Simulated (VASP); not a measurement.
# Nd2Y2Cl (P-3m1) in VASP: a series of runs, part 2 of 2

VASP 6.6.1.

**3. Relaxation of shape and atoms at fixed volume, PBE (30.20 Å³/atom)**

This run uses another cell than the first one, of 30.20 Å³/atom.

The input, INCAR:

```
PREC = Accurate ; ENCUT = 500
EDIFF = 1E-7 ; ISMEAR = 0
SIGMA = 0.1 ; LREAL = F
LASPH = T ; NELM = 200
ALGO = Normal ; ISIF = 4
LWAVE = F ; LCHARG = F
GGA = PE ; IBRION = 2
NSW = 50 ; EDIFFG = -0.01
GGA_COMPAT = F ; NELMIN = 4
LMAXMIX = 6
```

The input, KPOINTS:

```
Automatic mesh
0
Gamma
  12 12 4
```

The input, POSCAR:

```
Nd2Y2Cl
1.0
    3.6726972051      0.0000000000      0.0000000000
   -1.8363486026      3.1806490801      0.0000000000
    0.0000000000      0.0000000000     12.9250969363
Nd Y Cl
2 2 1
Direct
    0.3333333333      0.6666666667      0.8272577247
    0.6666666667      0.3333333333      0.1727422753
    0.3333333333      0.6666666667      0.3906480186
    0.6666666667      0.3333333333      0.6093519814
    0.0000000000      0.0000000000      0.0000000000
```

Potentials or basis: VASP PAW PBE potentials, release 64 (Nd_3, Y_sv, Cl), 4f in core.

On the command line:

```console
> cat potpaw_PBE.64/Nd_3/POTCAR potpaw_PBE.64/Y_sv/POTCAR potpaw_PBE.64/Cl/POTCAR > POTCAR
> mpirun -np 1 vasp_std > vasp.out
```

It took 12 min on 1 thread of Intel Xeon Platinum 8259CL at 2.50GHz (Skylake/Cascade Lake), shared host; peak memory 0.48 GiB.

The run converged. Its results:

```yaml
Free_energy: -26.8210 eV
Energy_gained_by_relaxing: 0.1 meV/atom
Ionic_steps: 3
Pressure_after_relaxing: 1.3 GPa
Largest_force_after_relaxing: 0.008 eV/Å
Band_gap_on_the_k_mesh: zero (an odd number of electrons rules out a gap without spin polarisation)
```

Forces in eV/Å, atoms in the order of the input:
```
Nd   0.000  0.000 -0.005
Nd   0.000  0.000  0.005
Y    0.000  0.000  0.008
Y    0.000  0.000 -0.008
Cl   0.000  0.000  0.000
```

Step by step:
```tsv
step	energy change (eV)	largest force (eV/Å)	pressure (GPa)	volume (Å³)
1	0.0000	0.0533	1.33	150.99
2	-0.0004	0.0340	1.31	150.99
3	-0.0006	0.0080	1.30	150.99
```

Final structure:
```
Nd Y Cl
1.0
     3.66834    0.00000    0.00000
    -1.83417    3.17687    0.00000
     0.00000    0.00000   12.95583
Nd Y Cl
2 2 1
Direct
  0.33333 0.66667 0.82749
  0.66667 0.33333 0.17251
  0.33333 0.66667 0.39112
  0.66667 0.33333 0.60888
  0.00000 0.00000 0.00000
```

Levels at points of the mesh, in eV from the Fermi level:
| k point | band 24 | band 25 | band 26 | band 27 | band 28 | band 29 |
| --- | --- | --- | --- | --- | --- | --- |
| (0.00, 0.00, 0.00) | -1.48 | 0.47 | 1.11 | 1.13 | 1.13 | 1.55 |
| (0.50, 0.00, 0.00) | -0.99 | -0.62 | -0.14 | -0.04 | 0.70 | 1.32 |
| (0.00, 0.00, 0.50) | -1.48 | 0.72 | 0.81 | 1.20 | 1.20 | 1.45 |
| (0.50, 0.00, 0.50) | -1.22 | -0.33 | -0.23 | 0.00 | 0.68 | 1.21 |

Caveat: spin-orbit coupling is left out, which moves the levels of the heavy elements; the 4f electrons are frozen in the core, so they carry no moment and show no levels; an odd number of electrons without spin polarisation forces a metal; a magnetic or distorted state may lie lower; the run has no spin polarisation. Spin polarisation is off, so any magnetic state and its effect on volume and gap are missing.

**4. Relaxation of shape and atoms at fixed volume, PBE (27.40 Å³/atom)**

This run uses another cell than the first one, of 27.40 Å³/atom.

The input, INCAR:

```
  ALGO = Normal
  EDIFF = 1E-7
  EDIFFG = -0.01
  ENCUT = 500
  GGA = PE
  GGA_COMPAT = F
  IBRION = 2
  ISIF = 4
  ISMEAR = 0
  LASPH = T
  LCHARG = F
  LMAXMIX = 6
  LREAL = F
  LWAVE = F
  NELM = 200
  NELMIN = 4
  NSW = 50
  PREC = Accurate
  SIGMA = 0.1
```

The input, KPOINTS:

```
k-points
0
Gamma
  12 12 4
```

The input, POSCAR:

```
Nd2Y2Cl
1.0
    3.5423856336      0.0000000000      0.0000000000
   -1.7711928168      3.0677959487      0.0000000000
    0.0000000000      0.0000000000     12.6044331721
Nd Y Cl
2 2 1
Direct
    0.3333333333      0.6666666667      0.8269513706
    0.6666666667      0.3333333333      0.1730486294
    0.3333333333      0.6666666667      0.3919089460
    0.6666666667      0.3333333333      0.6080910540
    0.0000000000      0.0000000000      0.0000000000
```

On the command line:

```console
> cat potpaw_PBE.64/Nd_3/POTCAR potpaw_PBE.64/Y_sv/POTCAR potpaw_PBE.64/Cl/POTCAR > POTCAR
> mpirun -np 1 vasp_std > vasp.out
```

It took 14 min on 1 thread of Intel Xeon Platinum 8488C (Sapphire Rapids), shared host; peak memory 0.46 GiB.

Results (log left out):

* Free energy: -26.5042 eV
* Energy gained by relaxing: 0.2 meV/atom
* Ionic steps: 5
* Pressure after relaxing: 6.2 GPa
* Band gap on the k mesh: zero (an odd number of electrons rules out a gap without spin polarisation)

Forces in eV/Å, atoms in the order of the input:
```
Nd   0.000  0.000  0.002
Nd   0.000  0.000 -0.002
Y    0.000  0.000  0.003
Y    0.000  0.000 -0.003
Cl   0.000  0.000  0.000
```

Step by step:
```tsv
step	energy change (eV)	largest force (eV/Å)	pressure (GPa)	volume (Å³)
1	0.0000	0.0614	6.28	136.98
2	-0.0006	0.0380	6.26	136.98
3	-0.0010	0.0175	6.23	136.98
4	-0.0010	0.0127	6.23	136.98
5	-0.0011	0.0026	6.22	136.98
```

Final structure:
```xyz
5
Lattice="3.5350 0.0000 0.0000 -1.7675 3.0614 0.0000 0.0000 0.0000 12.6572" Properties=species:S:1:pos:R:3 pbc="T T T"
Nd    0.0000    2.0409   10.4635
Nd    1.7675    1.0205    2.1938
Y     0.0000    2.0409    4.9694
Y     1.7675    1.0205    7.6878
Cl   -1.7675    3.0614    0.0000
```

Levels at points of the mesh, in eV from the Fermi level:
| k point | band 21 | band 22 | band 23 | band 24 | band 25 | band 26 | band 27 | band 28 | band 29 | band 30 |
| --- | --- | --- | --- | --- | --- | --- | --- | --- | --- | --- |
| (0.00, 0.00, 0.00) | -4.25 | -2.66 | -2.28 | -1.56 | 0.62 | 1.07 | 1.19 | 1.19 | 1.64 | 1.64 |
| (0.50, 0.00, 0.00) | -1.96 | -1.80 | -1.58 | -1.07 | -0.75 | -0.21 | -0.03 | 0.84 | 1.46 | 1.76 |
| (0.00, 0.00, 0.50) | -4.13 | -3.00 | -2.13 | -1.50 | 0.69 | 1.00 | 1.26 | 1.26 | 1.54 | 1.54 |
| (0.50, 0.00, 0.50) | -2.00 | -1.68 | -1.56 | -1.40 | -0.40 | -0.21 | -0.02 | 0.71 | 1.38 | 1.52 |

Caveat: spin-orbit coupling is left out, which moves the levels of the heavy elements; the 4f electrons are frozen in the core, so they carry no moment and show no levels; an odd number of electrons without spin polarisation forces a metal; a magnetic or distorted state may lie lower; the run has no spin polarisation.

**5. Relaxation of shape and atoms at fixed volume, PBE (28.33 Å³/atom)**

This run uses another cell than the first one, of 28.33 Å³/atom.

The input, INCAR:

```
SYSTEM = Nd2Y2Cl
ALGO = Normal
EDIFF = 1E-7
EDIFFG = -0.01
ENCUT = 500
GGA = PE
GGA_COMPAT = .False.
IBRION = 2
ISIF = 4
ISMEAR = 0
LASPH = .True.
LCHARG = .False.
LMAXMIX = 6
LREAL = .False.
LWAVE = .False.
NELM = 200
NELMIN = 4
NSW = 50
PREC = Accurate
SIGMA = 0.1
```

The input, KPOINTS:

```
k-points
0
Gamma
  12 12 4
  0 0 0
```

The input, POSCAR:

```
Nd2Y2Cl
1.0
    3.5873621611      0.0000000000      0.0000000000
   -1.7936810806      3.1067467641      0.0000000000
    0.0000000000      0.0000000000     12.7093479580
Nd Y Cl
2 2 1
Direct
    0.3333333333      0.6666666667      0.8271519145
    0.6666666667      0.3333333333      0.1728480855
    0.3333333333      0.6666666667      0.3914592249
    0.6666666667      0.3333333333      0.6085407751
    0.0000000000      0.0000000000      0.0000000000
```

On the command line:

```console
> cat potpaw_PBE.64/Nd_3/POTCAR potpaw_PBE.64/Y_sv/POTCAR potpaw_PBE.64/Cl/POTCAR > POTCAR
> mpirun -np 1 vasp_std > vasp.out
```

Wall time 17 min (1 thread of Intel Xeon Platinum 8488C (Sapphire Rapids), shared host); peak memory 0.46 GiB.

It converged, with:

```
Free energy               : -26.6586 eV
Energy gained by relaxing : 0.2 meV/atom
Ionic steps               : 6
Pressure after relaxing   : 4.4 GPa
Band gap on the k mesh    : zero (an odd number of electrons rules out a gap without spin polarisation)
```

The path:
| step | energy change (eV) | largest force (eV/Å) | pressure (GPa) | volume (Å³) |
| --- | --- | --- | --- | --- |
| 1 | 0.0000 | 0.0572 | 4.40 | 141.65 |
| 2 | -0.0005 | 0.0357 | 4.39 | 141.65 |
| 3 | -0.0008 | 0.0134 | 4.36 | 141.65 |
| 4 | -0.0008 | 0.0140 | 4.36 | 141.65 |
| 5 | -0.0008 | 0.0107 | 4.36 | 141.65 |
| 6 | -0.0008 | 0.0017 | 4.36 | 141.65 |

Final structure:
```
Nd Y Cl
1.0
     3.58102    0.00000    0.00000
    -1.79051    3.10126    0.00000
     0.00000    0.00000   12.75438
Nd Y Cl
2 2 1
Direct
  0.33333 0.66667 0.82701
  0.66667 0.33333 0.17299
  0.33333 0.66667 0.39213
  0.66667 0.33333 0.60787
  0.00000 0.00000 0.00000
```

Levels at points of the mesh, in eV from the Fermi level:
```csv
k point,band 22,band 23,band 24,band 25,band 26,band 27,band 28,band 29
"(0.00, 0.00, 0.00)",-2.65,-2.27,-1.54,0.56,1.08,1.17,1.17,1.61
"(0.50, 0.00, 0.00)",-1.75,-1.52,-1.04,-0.71,-0.18,-0.03,0.78,1.41
"(0.00, 0.00, 0.50)",-3.00,-2.07,-1.49,0.70,0.92,1.24,1.24,1.51
"(0.50, 0.00, 0.50)",-1.64,-1.48,-1.34,-0.37,-0.21,-0.01,0.70,1.31
```

Caveat: spin-orbit coupling is left out, which moves the levels of the heavy elements; the 4f electrons are frozen in the core, so they carry no moment and show no levels; an odd number of electrons without spin polarisation forces a metal; a magnetic or distorted state may lie lower; the run has no spin polarisation.

**6. Overview**

```csv
cell,gap on the mesh (eV),pressure (GPa),largest force (eV/Å)
"relaxed from a = 3.631, b = 3.631, c = 12.815 Å, angles 90.0, 90.0, 120.0°, 5 atoms",none,2.7,0.01
"relaxed from a = 3.673, b = 3.673, c = 12.925 Å, angles 90.0, 90.0, 120.0°, 5 atoms",none,1.3,0.01
"relaxed from a = 3.542, b = 3.542, c = 12.604 Å, angles 90.0, 90.0, 120.0°, 5 atoms",none,6.2,-
"relaxed from a = 3.587, b = 3.587, c = 12.709 Å, angles 90.0, 90.0, 120.0°, 5 atoms",none,4.4,-
```

Alike in all rows: task relaxation of shape and atoms at fixed volume; level PBE; potentials or basis VASP PAW PBE potentials, release 64 (Nd_3, Y_sv, Cl), 4f in core; no spin polarisation; k mesh 12 × 12 × 4; cutoff (eV) 500; smearing gaussian 0.1 eV.

Caveats: spin-orbit coupling is left out, which moves the levels of the heavy elements; the 4f electrons are frozen in the core, so they carry no moment and show no levels; an odd number of electrons without spin polarisation forces a metal; a magnetic or distorted state may lie lower; the run has no spin polarisation.

Total energies depend on the potentials used, so only differences within one code and one set of settings carry meaning.
